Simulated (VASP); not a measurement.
# Tm3BF (Ama2) in VASP: relaxation of cell and atoms with PBE

Aim: the relaxation of cell and atoms of Tm3BF with PBE.

Everything below comes from runs of VASP 6.6.1. Logs are shortened: lines on timing, memory, paths and dates and some standing lists are left out, and cuts for length are marked.

### Step 1. The cell of the first run

Symmetry: Ama2, No. 40, orthorhombic system. Conventional cell: a = 9.905 Å, b = 7.049 Å, c = 7.047 Å, α = 90.00°, β = 90.00°, γ = 90.00°. Tm (site symmetry 1) has 1 F at 2.36 Å and 2 B at 2.48 to 2.50 Å within 3.1 Å. Tm (site symmetry m) has 2 F at 2.40 to 2.58 Å and 2 B at 2.48 Å within 3.2 Å. B (site symmetry 2) has 6 Tm at 2.48 to 2.50 Å within 3.3 Å. Within 3.1 Å of F (site symmetry m) lie 4 Tm at 2.36 to 2.58 Å.

### Step 2. Relaxation of cell and atoms, PBE

The input, INCAR:

```
PREC     = Accurate       # precision mode
ENCUT    = 600            # plane-wave cutoff, eV
EDIFF    = 1E-7           # SCF threshold, eV
ISMEAR   = 0              # smearing method
SIGMA    = 0.1            # smearing width, eV
LREAL    = False          # projectors in reciprocal space
LASPH    = True           # aspherical terms in the spheres
NELM     = 200            # most SCF steps
ALGO     = Normal         # electronic algorithm
ISIF     = 3              # what is computed and relaxed
LWAVE    = False          # write WAVECAR
LCHARG   = False          # write CHGCAR
GGA      = PE             # functional
IBRION   = 2              # ionic algorithm
NSW      = 100            # ionic steps
EDIFFG   = -0.01          # ionic threshold
GGA_COMPAT= False        
NELMIN   = 4            
LMAXMIX  = 6              # l up to which the mixer works
KPAR     = 4
```

The input, KPOINTS:

```
regular mesh
0
Gamma
  4 8 8
```

The input, POSCAR:

```
Tm3BF
1.0
    9.9047003821      0.0000000000      0.0000000000
    0.0000000000      3.5244934981      3.5236807470
    0.0000000000     -3.5244934981      3.5236807470
Tm B F
6 2 2
Direct
    0.4881413069      0.5503812354      0.0485758118
    0.0118586931      0.5503812354      0.0485758118
    0.5118586931      0.0485758118      0.5503812354
    0.9881413069      0.0485758118      0.5503812354
    0.7500000000      0.5430413287      0.5479974590
    0.2500000000      0.5479974590      0.5430413287
    0.5000000000      0.5505739235      0.5505739235
    0.0000000000      0.5505739235      0.5505739235
    0.2500000000      0.5482735332      0.0613222617
    0.7500000000      0.0613222617      0.5482735332
```

Potentials or basis: VASP PAW PBE potentials, release 64 (Tm_3, B, F), 4f in core.

Command:

```console
> cat potpaw_PBE.64/Tm_3/POTCAR potpaw_PBE.64/B/POTCAR potpaw_PBE.64/F/POTCAR > POTCAR
> mpirun -np 4 vasp_std > vasp.out
```

OUTCAR:

```text
PREC = Accurate
   ENCUT = 600
   EDIFF = 1E-7
   ISMEAR = 0
   LREAL = False
   LASPH = True
   NELM = 200
   ISIF = 3
   GGA = PE
   IBRION = 2
   NSW = 100
   EDIFFG = -0.01
   NELMIN = 4

 ion  position               nearest neighbor table
   1  0.488  0.550  0.049-   9 2.36   7 2.48   7 2.50   6 3.41   6 3.45   3 3.52   3 3.53   3 3.53
                             3 3.55   5 3.59   5 3.60
   2  0.012  0.550  0.049-   9 2.36   8 2.48   8 2.50   6 3.41   6 3.45   4 3.52   4 3.53   4 3.53
                             4 3.55   5 3.59   5 3.60
   3  0.512  0.049  0.550-  10 2.36   7 2.48   7 2.50   5 3.41   5 3.45   1 3.52   1 3.53   1 3.53
                             1 3.55   6 3.59   6 3.60
   4  0.988  0.049  0.550-  10 2.36   8 2.48   8 2.50   5 3.41   5 3.45   2 3.52   2 3.53   2 3.53
                             2 3.55   6 3.59   6 3.60
   5  0.750  0.543  0.548-  10 2.40   8 2.48   7 2.48  10 2.58   4 3.41   3 3.41   3 3.45   4 3.45
                             2 3.59   1 3.59   2 3.60   1 3.60
   6  0.250  0.548  0.543-   9 2.40   8 2.48   7 2.48   9 2.58   2 3.41   1 3.41   1 3.45   2 3.45
                             4 3.59   3 3.59   3 3.60   4 3.60
   7  0.500  0.551  0.551-   5 2.48   6 2.48   1 2.48   3 2.48   1 2.50   3 2.50
   8  0.000  0.551  0.551-   5 2.48   6 2.48   2 2.48   4 2.48   2 2.50   4 2.50
   9  0.250  0.548  0.061-   1 2.36   2 2.36   6 2.40   6 2.58
  10  0.750  0.061  0.548-   3 2.36   4 2.36   5 2.40   5 2.58

  LATTYP: Found a base centered orthorhombic cell.
 ALAT       =     7.0473614940
 B/A-ratio  =     1.0002306540
 C/A-ratio  =     1.4054480376

  Lattice vectors:

 A1 = (   0.0000000000,   3.5244934981,   3.5236807470)
 A2 = (   0.0000000000,  -3.5244934981,   3.5236807470)
 A3 = (   9.9047003821,   0.0000000000,   0.0000000000)

Analysis of symmetry for initial positions (statically):
=====================================================================
 Subroutine PRICEL returns:
 Original cell was already a primitive cell.

 Routine SETGRP: Setting up the symmetry group for a
 base centered orthorhombic supercell.

 Subroutine GETGRP returns: Found  4 space group operations
 (whereof  2 operations were pure point group operations)
 out of a pool of  8 trial point group operations.

The static configuration has the point symmetry C_2 .
 The point group associated with its full space group is C_2v.

Analysis of symmetry for dynamics (positions and initial velocities):
=====================================================================
 Subroutine PRICEL returns:
 Original cell was already a primitive cell.

 Routine SETGRP: Setting up the symmetry group for a
 base centered orthorhombic supercell.

 Subroutine GETGRP returns: Found  4 space group operations
 (whereof  2 operations were pure point group operations)
 out of a pool of  8 trial point group operations.

The dynamic configuration has the point symmetry C_2 .
 The point group associated with its full space group is C_2v.

 Subroutine INISYM returns: Found  4 space group operations
 (whereof  2 operations are pure point group operations),
 and found     1 'primitive' translations

----------------------------------------------------------------------------------------

                                     Primitive cell

  volume of cell :     246.0167

  direct lattice vectors                    reciprocal lattice vectors
     9.904700382  0.000000000  0.000000000     0.100962166  0.000000000  0.000000000
     0.000000000  3.524493498  3.523680747     0.000000000  0.141864356  0.141897077
     0.000000000 -3.524493498  3.523680747     0.000000000 -0.141864356  0.141897077

  length of vectors
     9.904700382  4.983811837  4.983811837     0.100962166  0.200649635  0.200649635

  position of ions in fractional coordinates (direct lattice)
     0.488141307  0.550381235  0.048575812
     0.011858693  0.550381235  0.048575812
     0.511858693  0.048575812  0.550381235
     0.988141307  0.048575812  0.550381235
     0.750000000  0.543041329  0.547997459
     0.250000000  0.547997459  0.543041329
     0.500000000  0.550573923  0.550573923
     0.000000000  0.550573923  0.550573923
     0.250000000  0.548273533  0.061322262
     0.750000000  0.061322262  0.548273533

  ion indices of the primitive-cell ions
   primitive index   ion index
                 1           1
                 2           2
                 3           3
                 4           4
                 5           5
                 6           6
                 7           7
                 8           8
                 9           9
                10          10

----------------------------------------------------------------------------------------

 KPOINTS: regular mesh

Automatic generation of k-mesh.
 Grid dimensions read from file:
 generate k-points for:    4    8    8

 Generating k-lattice:

  Cartesian coordinates                     Fractional coordinates (reciprocal lattice)
     0.025240541  0.000000000  0.000000000     0.250000000  0.000000000  0.000000000
     0.000000000  0.017733044  0.017737135     0.000000000  0.125000000  0.000000000
     0.000000000 -0.017733044  0.017737135     0.000000000  0.000000000  0.125000000

  Length of vectors
     0.025240541  0.025081204  0.025081204

  Shift w.r.t. Gamma in fractional coordinates (k-lattice)
     0.000000000  0.000000000  0.000000000

 Subroutine IBZKPT returns following result:
 ===========================================

 Found     63 irreducible k-points:

 Following reciprocal coordinates:
            Coordinates               Weight
  0.000000  0.000000  0.000000      1.000000
  0.250000  0.000000  0.000000      2.000000
  0.500000  0.000000  0.000000      1.000000
  0.000000  0.125000  0.000000      4.000000
  0.250000  0.125000  0.000000      8.000000
  0.500000  0.125000  0.000000      4.000000
[... 16 lines left out ...]
  0.250000  0.375000  0.125000      8.000000
  0.500000  0.375000  0.125000      4.000000
 [... further k-points ...]
   k-points           NKPTS =     63   k-points in BZ     NKDIM =     63   number of bands    NBANDS=     44
   number of dos      NEDOS =    301   number of ions     NIONS =     10
   total plane-waves  NPLWV = 128000
   dimension x,y,z NGX =    80 NGY =   40 NGZ =   40
   dimension x,y,z NGXF=   160 NGYF=   80 NGZF=   80
   ions per type =               6   2   2
   NGX,Y,Z   is equivalent  to a cutoff of  13.43, 13.34, 13.34 a.u.
   NGXF,Y,Z  is equivalent  to a cutoff of  26.86, 26.69, 26.69 a.u.
 SYSTEM =  unknown system
   PREC   = accura    normal or accurate (medium, high low for compatibility)
   ISTART =      0    job   : 0-new  1-cont  2-samecut
   ICHARG =      2    charge: 1-file 2-atom 10-const
   ISPIN  =      1    spin polarized calculation?
   LNONCOLLINEAR =      F non collinear calculations
   LSORBIT =      F    spin-orbit coupling
   LASPH  =      T    aspherical Exc in radial PAW
   ENCUT  =  600.0 eV  44.10 Ry    6.64 a.u.  19.78  9.95  9.95*2*pi/ulx,y,z
   NELM   =    200;   NELMIN=  4; NELMDL= -5     # of ELM steps
   EDIFF  = 0.1E-06   stopping-criterion for ELM
   LREAL  =      F    real-space projection
   EDIFFG = -.1E-01   stopping-criterion for IOM
   NSW    =    100    number of steps for IOM
   IBRION =      2    ionic relax: 0-MD 1-quasi-New 2-CG
   NFREE  =      1    steps in history (QN), initial steepest desc. (CG)
   ISIF   =      3    stress and relaxation
   ISYM   =      2    0-nonsym 1-usesym 2-fastsym
   POTIM  = 0.5000    time-step for ionic-motion
   TEBEG  =    0.0;   TEEND  =   0.0 temperature during run
   PSTRESS=    0.0 pullay stress
   NELECT =      74.0000    total number of electrons
   NUPDOWN=      -1.0000    fix difference up-down
   EMIN   =  10.00;   EMAX   =-10.00  energy-range for DOS
   EFERMI =   0.00;   METHOD = LEGACY
   ISMEAR =     0;   SIGMA  =   0.10  broadening in eV -4-tet -1-fermi 0-gaus
   EFERMI_NEDOS =   21; number of points for ismear=-14 and -15
   IALGO  =     38    algorithm
   IMIX   =      4    mixing-type and parameters
     AMIX     =   0.40;   BMIX     =  1.00
     AMIX_MAG =   1.60;   BMIX_MAG =  1.00
  volume/ion in A,a.u.               =      24.60       166.02
  Fermi-wavevector in a.u.,A,eV,Ry     =   1.096892  2.072825 16.370150  1.203172
  Thomas-Fermi vector in A             =   2.233242
   LORBIT       =      0    0 simple, 1 ext, 2 COOP (PROOUT), +10 PAW based schemes
   GGA     = PE    functional components
   LHFCALC =     F    Hartree Fock is set to
   AEXX    =    0.0000 exact exchange contribution
   IVDW    =     0    specifies the selected vdW correction
   LEPSILON=     F    determine dielectric tensor
   LRPA    =     F    only Hartree local field effects (RPA)
 conjugate gradient relaxation of ions
 non-spin polarized calculation
 Gauss-broadening in eV      SIGMA  =   0.10
  energy-cutoff  :      600.00
  volume of cell :      246.02
 maximum number of plane-waves:      8244
 NGX is ok and might be reduce to    80
   NGX = 39   NGY = 19   NGZ = 19

--------------------------------------- Ionic step        1  -------------------------------------------

 number of electron      74.0000002 magnetization

 Free energy of the ion-electron system (eV)
  ---------------------------------------------------
  ext. energy  EPLUGINS =         0.00000000
  ---------------------------------------------------
  free energy    TOTEN  =       -52.31652450 eV

  energy without entropy =      -52.27491667  energy(sigma->0) =      -52.29572059

------------------------ aborting loop because EDIFF is reached ----------------------------------------

  FORCE on cell =-STRESS in cart. coord.  units (eV):
  Direction    XX          YY          ZZ          XY          YZ          ZX
  --------------------------------------------------------------------------------------
  -------------------------------------------------------------------------------------
  Total        1.3742541      0.5851057      0.5883854      0.0000000      0.0000000      0.0000000
  in kB        8.9497938      3.8104852      3.8318444      0.0000000      0.0000000      0.0000000
  external PRESSURE =       5.5307078 kB  Pullay stress =       0.0000000 kB
[... 113 lines left out ...]
  FREE ENERGIE OF THE ION-ELECTRON SYSTEM (eV)
  ---------------------------------------------------
  free  energy   TOTEN  =       -52.3211191083 eV

  energy  without entropy=      -52.2786806093  energy(sigma->0) =      -52.29989986

[... ionic steps 4 to 13 ...]

--------------------------------------- Ionic step       14  -------------------------------------------

 number of electron      74.0000003 magnetization

------------------------ aborting loop because EDIFF is reached ----------------------------------------

  FORCE on cell =-STRESS in cart. coord.  units (eV):
  Direction    XX          YY          ZZ          XY          YZ          ZX
  --------------------------------------------------------------------------------------
  -------------------------------------------------------------------------------------
  Total       -0.1818598     -0.0413608     -0.0288380      0.0000000      0.0000000      0.0000000
  in kB       -1.1743506     -0.2670855     -0.1862199      0.0000000      0.0000000      0.0000000
  external PRESSURE =      -0.5425520 kB  Pullay stress =       0.0000000 kB
[... 73 lines left out ...]
  energy  without entropy=      -52.2815030121  energy(sigma->0) =      -52.30260805

--------------------------------------- Ionic step       16  -------------------------------------------

 number of electron      74.0000003 magnetization

 Free energy of the ion-electron system (eV)
  ---------------------------------------------------
  ext. energy  EPLUGINS =         0.00000000
  ---------------------------------------------------
  free energy    TOTEN  =       -52.32381397 eV

  energy without entropy =      -52.28148747  energy(sigma->0) =      -52.30265072

 E-fermi :   2.3914     XC(G=0):  -9.1572

 val. band max:        2.3912974524   @ k =   0.2500   0.2500   0.0000
 cond. band min:       2.3926617239   @ k =   0.5000   0.2500   0.1250
 fundamental gap:      0.0013642714
 Fermi energy:         2.3914366180

 k-point     1 :       0.0000    0.0000    0.0000
  band No.  band energies     occupation
      1     -24.2130      2.00000
      2     -24.1807      2.00000
      3     -23.6177      2.00000
      4     -23.6177      2.00000
      5     -23.5154      2.00000
      6     -23.4328      2.00000
[... 1117 lines left out ...]
     43       3.6598      0.00000
     44       3.8255      0.00000

 [... further k-points ...]

------------------------ aborting loop because EDIFF is reached ----------------------------------------

  FORCE on cell =-STRESS in cart. coord.  units (eV):
  Direction    XX          YY          ZZ          XY          YZ          ZX
  --------------------------------------------------------------------------------------
  -------------------------------------------------------------------------------------
  Total        0.0124766      0.0442796      0.0428724      0.0000000      0.0000000      0.0000000
  in kB        0.0806572      0.2862531      0.2771557      0.0000000      0.0000000      0.0000000
  external PRESSURE =       0.2146887 kB  Pullay stress =       0.0000000 kB
[... 25 lines left out ...]
  FREE ENERGIE OF THE ION-ELECTRON SYSTEM (eV)
  ---------------------------------------------------
  free  energy   TOTEN  =       -52.3238139748 eV

  energy  without entropy=      -52.2814874736  energy(sigma->0) =      -52.30265072

 reached required accuracy - stopping structural energy minimisation
```

Run time: 27 min. Hardware: 4 MPI ranks of Intel Xeon 6975P-C (Granite Rapids), shared host; peak memory 0.84 GiB.

Results:

```
Free energy                           : -52.3238 eV
Relaxed volume                        : 24.78 Å³/atom
Relaxed cell                          : a = 9.962 Å, b = 4.988 Å, c = 4.988 Å, α = 90.00°, β = 90.00°, γ = 90.00°
Space group after relaxing (to 0.1 Å) : P4_2/mmc (No. 131)
Energy gained by relaxing             : 0.7 meV/atom
Ionic steps                           : 16
Pressure after relaxing               : 0.0 GPa
Largest force after relaxing          : 0.010 eV/Å
Band gap on the k mesh                : zero (bands 37 and 38 overlap by 0.67 eV)
```

Forces on the atoms (eV/Å):
```
Tm  -0.003  0.003 -0.001
Tm   0.003  0.003 -0.001
Tm   0.003 -0.003 -0.001
Tm  -0.003 -0.003 -0.001
Tm   0.000  0.010  0.002
Tm   0.000 -0.010  0.002
B    0.000  0.000  0.000
B    0.000  0.000  0.000
F    0.000 -0.002  0.001
F    0.000  0.002  0.001
```

Step by step:
| step | energy change (eV) | largest force (eV/Å) | pressure (GPa) | volume (Å³) |
| --- | --- | --- | --- | --- |
| 1 | 0.0000 | 0.0487 | 0.55 | 246.02 |
| 2 | -0.0040 | 0.0358 | -0.23 | 249.05 |
| 3 | -0.0046 | 0.0353 | -0.02 | 248.22 |
| 4 | -0.0049 | 0.0340 | -0.01 | 248.19 |
| 5 | -0.0054 | 0.0305 | 0.01 | 248.08 |
| 6 | -0.0056 | 0.0227 | 0.05 | 247.87 |
| 7 | -0.0057 | 0.0258 | 0.03 | 247.95 |
| 8 | -0.0059 | 0.0229 | 0.02 | 248.03 |
| 9 | -0.0061 | 0.0198 | 0.00 | 248.16 |
| 10 | -0.0060 | 0.0373 | -0.05 | 248.42 |
| 11 | -0.0062 | 0.0252 | -0.01 | 248.25 |
| 12 | -0.0064 | 0.0217 | -0.02 | 248.23 |
| 13 | -0.0068 | 0.0129 | -0.04 | 248.19 |
| 14 | -0.0072 | 0.0113 | -0.05 | 248.11 |
| 15 | -0.0072 | 0.0082 | 0.09 | 247.54 |
| 16 | -0.0073 | 0.0097 | 0.02 | 247.84 |

Final structure:
```cif
data_structure
_symmetry_space_group_name_H-M 'P 1'
_symmetry_Int_Tables_number 1
_cell_length_a 9.9623
_cell_length_b 4.9877
_cell_length_c 4.9877
_cell_angle_alpha 90.002
_cell_angle_beta 90.000
_cell_angle_gamma 90.000
_cell_volume 247.84
loop_
_atom_site_label
_atom_site_type_symbol
_atom_site_fract_x
_atom_site_fract_y
_atom_site_fract_z
_atom_site_occupancy
Tm1 Tm 0.48754 0.54969 0.04981 1
Tm2 Tm 0.01246 0.54969 0.04981 1
Tm3 Tm 0.51246 0.04981 0.54969 1
Tm4 Tm 0.98754 0.04981 0.54969 1
Tm5 Tm 0.75000 0.54892 0.55093 1
Tm6 Tm 0.25000 0.55093 0.54892 1
B1 B 0.50000 0.55007 0.55007 1
B2 B 0.00000 0.55007 0.55007 1
F1 F 0.25000 0.55031 0.05039 1
F2 F 0.75000 0.05039 0.55031 1
```

Caveat: spin-orbit coupling is left out, which moves the levels of the heavy elements; the 4f electrons are frozen in the core, so they carry no moment and show no levels; the run has no spin polarisation.
